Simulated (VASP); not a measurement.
# Hf (P6_3/mmc) in VASP: single point with PBEsol

Aim: the single point of Hf with PBEsol.

Everything below comes from runs of VASP 6.6.1. Logs are shortened: lines on timing, memory, paths and dates and some standing lists are left out, and cuts for length are marked.

## Step 1: The cell of the first run

The structure is hexagonal, space group P6_3/mmc (No. 194). Conventional cell: a = 3.161 Å, b = 3.161 Å, c = 4.995 Å, α = 90.00°, β = 90.00°, γ = 120.00°. Within 4.1 Å of Hf (site symmetry -6m2) lie 12 Hf at 3.09 to 3.16 Å.

## Step 2: Single point, PBEsol

Input file INCAR:

```
PREC = Accurate
ENCUT = 500
EDIFF = 1E-6
ISMEAR = 0
SIGMA = 0.1
LREAL = F
LASPH = T
NELM = 120
ALGO = Normal
ISIF = 2
LWAVE = F
LCHARG = F
GGA = PS
NBANDS = 17
GGA_COMPAT = F
```

Input file KPOINTS:

```
regular mesh
0
Gamma
  15 15 8
```

Input file POSCAR:

```
Hf
1.0
    3.1605956820      0.0000000000      0.0000000000
   -1.5802978410      2.7371561517      0.0000000000
    0.0000000000      0.0000000000      4.9951444028
Hf
2
Direct
    0.3333333333      0.6666666667      0.2500000000
    0.6666666667      0.3333333333      0.7500000000
```

Potentials or basis: VASP PAW PBE potentials, release 64 (Hf_pv).

Run with:

```bash
> cat potpaw_PBE.64/Hf_pv/POTCAR > POTCAR
> mpirun -np 1 vasp_std > vasp.out
```

OUTCAR:

```text
PREC = Accurate
   ENCUT = 500
   EDIFF = 1E-6
   ISMEAR = 0
   LREAL = F
   LASPH = T
   NELM = 120
   ISIF = 2
   GGA = PS

 ion  position               nearest neighbor table
   1  0.333  0.667  0.250-   2 3.09   2 3.09   2 3.09   2 3.09   2 3.09   2 3.09
   2  0.667  0.333  0.750-   1 3.09   1 3.09   1 3.09   1 3.09   1 3.09   1 3.09

  LATTYP: Found a hexagonal cell.
 ALAT       =     3.1605956820
 C/A-ratio  =     1.5804439749

  Lattice vectors:

 A1 = (   3.1605956820,   0.0000000000,   0.0000000000)
 A2 = (  -1.5802978410,   2.7371561517,   0.0000000000)
 A3 = (   0.0000000000,   0.0000000000,   4.9951444028)

Analysis of symmetry for initial positions (statically):
=====================================================================
 Subroutine PRICEL returns:
 Original cell was already a primitive cell.

 Routine SETGRP: Setting up the symmetry group for a
 hexagonal supercell.

 Subroutine GETGRP returns: Found 24 space group operations
 (whereof 12 operations were pure point group operations)
 out of a pool of 24 trial point group operations.

The static configuration has the point symmetry D_3d.
 The point group associated with its full space group is D_6h.

Analysis of symmetry for dynamics (positions and initial velocities):
=====================================================================
 Subroutine PRICEL returns:
 Original cell was already a primitive cell.

 Routine SETGRP: Setting up the symmetry group for a
 hexagonal supercell.

 Subroutine GETGRP returns: Found 24 space group operations
 (whereof 12 operations were pure point group operations)
 out of a pool of 24 trial point group operations.

The dynamic configuration has the point symmetry D_3d.
 The point group associated with its full space group is D_6h.

 Subroutine INISYM returns: Found 24 space group operations
 (whereof 12 operations are pure point group operations),
 and found     1 'primitive' translations

----------------------------------------------------------------------------------------

                                     Primitive cell

  volume of cell :      43.2132

  direct lattice vectors                    reciprocal lattice vectors
     3.160595682  0.000000000  0.000000000     0.316396053  0.182671347  0.000000000
    -1.580297841  2.737156152  0.000000000     0.000000000  0.365342693  0.000000000
     0.000000000  0.000000000  4.995144403     0.000000000  0.000000000  0.200194413

  length of vectors
     3.160595682  3.160595682  4.995144403     0.365342693  0.365342693  0.200194413

  position of ions in fractional coordinates (direct lattice)
     0.333333333  0.666666667  0.250000000
     0.666666667  0.333333333  0.750000000

  ion indices of the primitive-cell ions
   primitive index   ion index
                 1           1
                 2           2

----------------------------------------------------------------------------------------

 KPOINTS: regular mesh

Automatic generation of k-mesh.
 Grid dimensions read from file:
 generate k-points for:   15   15    8

 Generating k-lattice:

  Cartesian coordinates                     Fractional coordinates (reciprocal lattice)
     0.021093070  0.012178090  0.000000000     0.066666667 -0.000000000  0.000000000
     0.000000000  0.024356180  0.000000000     0.000000000  0.066666667  0.000000000
     0.000000000  0.000000000  0.025024302     0.000000000  0.000000000  0.125000000

  Length of vectors
     0.024356180  0.024356180  0.025024302

  Shift w.r.t. Gamma in fractional coordinates (k-lattice)
     0.000000000  0.000000000  0.000000000

 Subroutine IBZKPT returns following result:
 ===========================================

 Found    135 irreducible k-points:

 Following reciprocal coordinates:
            Coordinates               Weight
  0.000000  0.000000  0.000000      1.000000
  0.066667  0.000000  0.000000      6.000000
  0.133333 -0.000000  0.000000      6.000000
  0.200000 -0.000000  0.000000      6.000000
  0.266667 -0.000000  0.000000      6.000000
  0.333333  0.000000  0.000000      6.000000
[... 16 lines left out ...]
  0.333333  0.200000  0.000000     12.000000
  0.400000  0.200000  0.000000      6.000000
 [... further k-points ...]
   k-points           NKPTS =    135   k-points in BZ     NKDIM =    135   number of bands    NBANDS=     17
   number of dos      NEDOS =    301   number of ions     NIONS =      2
   total plane-waves  NPLWV =  20736
   dimension x,y,z NGX =    24 NGY =   24 NGZ =   36
   dimension x,y,z NGXF=    48 NGYF=   48 NGZF=   72
   ions per type =               2
   NGX,Y,Z   is equivalent  to a cutoff of  12.62, 12.62, 11.98 a.u.
   NGXF,Y,Z  is equivalent  to a cutoff of  25.25, 25.25, 23.96 a.u.
 SYSTEM =  unknown system
   PREC   = accura    normal or accurate (medium, high low for compatibility)
   ISTART =      0    job   : 0-new  1-cont  2-samecut
   ICHARG =      2    charge: 1-file 2-atom 10-const
   ISPIN  =      1    spin polarized calculation?
   LNONCOLLINEAR =      F non collinear calculations
   LSORBIT =      F    spin-orbit coupling
   LASPH  =      T    aspherical Exc in radial PAW
   ENCUT  =  500.0 eV  36.75 Ry    6.06 a.u.   5.76  5.76  9.11*2*pi/ulx,y,z
   NELM   =    120;   NELMIN=  2; NELMDL= -5     # of ELM steps
   EDIFF  = 0.1E-05   stopping-criterion for ELM
   LREAL  =      F    real-space projection
   EDIFFG = 0.1E-04   stopping-criterion for IOM
   NSW    =      0    number of steps for IOM
   IBRION =     -1    ionic relax: 0-MD 1-quasi-New 2-CG
   NFREE  =      0    steps in history (QN), initial steepest desc. (CG)
   ISIF   =      2    stress and relaxation
   ISYM   =      2    0-nonsym 1-usesym 2-fastsym
   POTIM  = 0.5000    time-step for ionic-motion
   TEBEG  =    0.0;   TEEND  =   0.0 temperature during run
   PSTRESS=    0.0 pullay stress
   NELECT =      20.0000    total number of electrons
   NUPDOWN=      -1.0000    fix difference up-down
   EMIN   =  10.00;   EMAX   =-10.00  energy-range for DOS
   EFERMI =   0.00;   METHOD = LEGACY
   ISMEAR =     0;   SIGMA  =   0.10  broadening in eV -4-tet -1-fermi 0-gaus
   EFERMI_NEDOS =   21; number of points for ismear=-14 and -15
   IALGO  =     38    algorithm
   IMIX   =      4    mixing-type and parameters
     AMIX     =   0.40;   BMIX     =  1.00
     AMIX_MAG =   1.60;   BMIX_MAG =  1.00
  volume/ion in A,a.u.               =      21.61       145.81
  Fermi-wavevector in a.u.,A,eV,Ry     =   1.266327  2.393012 21.818097  1.603585
  Thomas-Fermi vector in A             =   2.399534
   LORBIT       =      0    0 simple, 1 ext, 2 COOP (PROOUT), +10 PAW based schemes
   GGA     = PS    functional components
   LHFCALC =     F    Hartree Fock is set to
   AEXX    =    0.0000 exact exchange contribution
   IVDW    =     0    specifies the selected vdW correction
   LEPSILON=     F    determine dielectric tensor
   LRPA    =     F    only Hartree local field effects (RPA)
 non-spin polarized calculation
 Gauss-broadening in eV      SIGMA  =   0.10
  energy-cutoff  :      500.00
  volume of cell :       43.21
 maximum number of plane-waves:      1114
 NGX is ok and might be reduce to    24

 number of electron      19.9999997 magnetization

 Free energy of the ion-electron system (eV)
  ---------------------------------------------------
  ext. energy  EPLUGINS =         0.00000000
  ---------------------------------------------------
  free energy    TOTEN  =       -21.01000585 eV

  energy without entropy =      -21.00257424  energy(sigma->0) =      -21.00629005

 E-fermi :   5.0073     XC(G=0): -11.5514

 val. band max:        4.9887452220   @ k =   0.0667   0.0667   0.1250
 cond. band min:       5.0213008738   @ k =   0.0667   0.0000   0.5000
 fundamental gap:      0.0325556518
 Fermi energy:         5.0072590114

 k-point     1 :       0.0000    0.0000    0.0000
  band No.  band energies     occupation
      1     -26.0117      2.00000
      2     -25.1694      2.00000
      3     -25.1694      2.00000
      4     -25.0288      2.00000
      5     -25.0249      2.00000
      6     -25.0249      2.00000
[... 9 lines left out ...]
     16       7.6822      0.00000
     17      10.5137      0.00000

 k-point     2 :       0.0667    0.0000    0.0000
  band No.  band energies     occupation
      1     -25.9987      2.00000
      2     -25.1974      2.00000
      3     -25.1788      2.00000
      4     -25.0546      2.00000
      5     -25.0348      2.00000
      6     -25.0285      2.00000
[... 9 lines left out ...]
     16       7.5454      0.00000
     17      10.6275      0.00000

 k-point     3 :       0.1333   -0.0000    0.0000
  band No.  band energies     occupation
      1     -25.9607      2.00000
      2     -25.2766      2.00000
      3     -25.2049      2.00000
      4     -25.1369      2.00000
      5     -25.0528      2.00000
      6     -25.0394      2.00000
[... 9 lines left out ...]
     16       7.5335      0.00000
     17      10.8912      0.00000

 k-point     4 :       0.2000   -0.0000    0.0000
  band No.  band energies     occupation
      1     -25.9010      2.00000
      2     -25.3932      2.00000
      3     -25.2542      2.00000
      4     -25.2419      2.00000
      5     -25.0831      2.00000
      6     -25.0565      2.00000
[... 9 lines left out ...]
     16       8.1302      0.00000
     17      11.1791      0.00000
[... 343 lines left out ...]
      1     -25.6705      2.00000
      2     -25.6389      2.00000
      3     -25.5919      2.00000
      4     -25.3874      2.00000
      5     -25.2464      2.00000
      6     -25.2302      2.00000
[... 9 lines left out ...]
     16      11.1940      0.00000
     17      11.5541      0.00000

 k-point    23 :       0.3333    0.2000    0.0000
  band No.  band energies     occupation
      1     -25.7283      2.00000
      2     -25.5926      2.00000
      3     -25.5658      2.00000
      4     -25.4506      2.00000
      5     -25.3030      2.00000
      6     -25.2602      2.00000
[... 9 lines left out ...]
     16      11.1767      0.00000
     17      12.1495      0.00000

 k-point    24 :       0.4000    0.2000    0.0000
  band No.  band energies     occupation
      1     -25.7484      2.00000
      2     -25.5851      2.00000
      3     -25.5302      2.00000
      4     -25.4813      2.00000
      5     -25.3327      2.00000
      6     -25.2705      2.00000
[... 9 lines left out ...]
     16      11.1697      0.00000
     17      11.6622      0.00000

 [... further k-points ...]

------------------------ aborting loop because EDIFF is reached ----------------------------------------

  FORCE on cell =-STRESS in cart. coord.  units (eV):
  Direction    XX          YY          ZZ          XY          YZ          ZX
  --------------------------------------------------------------------------------------
  -------------------------------------------------------------------------------------
  Total       -0.0937194     -0.0937194     -0.1181058      0.0000000      0.0000000     -0.0000000
  in kB       -3.4747499     -3.4747499     -4.3789023      0.0000000      0.0000000     -0.0000000
  external PRESSURE =      -3.7761341 kB  Pullay stress =       0.0000000 kB

 VOLUME and BASIS-vectors are now :
 -----------------------------------------------------------------------------
  energy-cutoff  :      500.00
  volume of cell :       43.21
      direct lattice vectors                 reciprocal lattice vectors
     3.160595682  0.000000000  0.000000000     0.316396053  0.182671347  0.000000000
    -1.580297841  2.737156152  0.000000000     0.000000000  0.365342693  0.000000000
     0.000000000  0.000000000  4.995144403     0.000000000  0.000000000  0.200194413

 POSITION                                       TOTAL-FORCE (eV/Angst)
 -----------------------------------------------------------------------------------
     -0.00000      1.82477      1.24879         0.000000      0.000000      0.000000
      1.58030      0.91239      3.74636        -0.000000     -0.000000      0.000000
 -----------------------------------------------------------------------------------
    total drift:                               -0.000000      0.000000     -0.000000

  FREE ENERGIE OF THE ION-ELECTRON SYSTEM (eV)
  ---------------------------------------------------
  free  energy   TOTEN  =       -21.0100058495 eV

  energy  without entropy=      -21.0025742413  energy(sigma->0) =      -21.00629005
```

Wall time 44 s (1 thread of Intel Xeon (Emerald Rapids), shared host); peak memory 0.21 GiB.

What came out:

```yaml
Free_energy: -21.0100 eV
Pressure: -0.4 GPa
Band_gap_on_the_k_mesh: zero (bands 10 and 11 overlap by 1.61 eV)
```

Levels at points of the mesh, in eV from the Fermi level:
| k point | band 6 | band 7 | band 8 | band 9 | band 10 | band 11 | band 12 | band 13 | band 14 | band 15 |
| --- | --- | --- | --- | --- | --- | --- | --- | --- | --- | --- |
| (0.00, 0.00, 0.00) | -30.03 | -7.51 | -3.83 | 0.80 | 1.17 | 1.17 | 1.47 | 2.03 | 2.03 | 2.67 |
| (0.00, 0.00, 0.50) | -30.10 | -5.46 | -5.46 | 0.13 | 0.13 | 1.05 | 1.05 | 1.05 | 1.05 | 4.96 |

Caveat: the PAW data sets were made with another functional, which shifts forces and pressure a little; spin-orbit coupling is left out, which moves the levels of the heavy elements.

The gap in the log of VASP goes by the Fermi energy; the results here count the filled bands.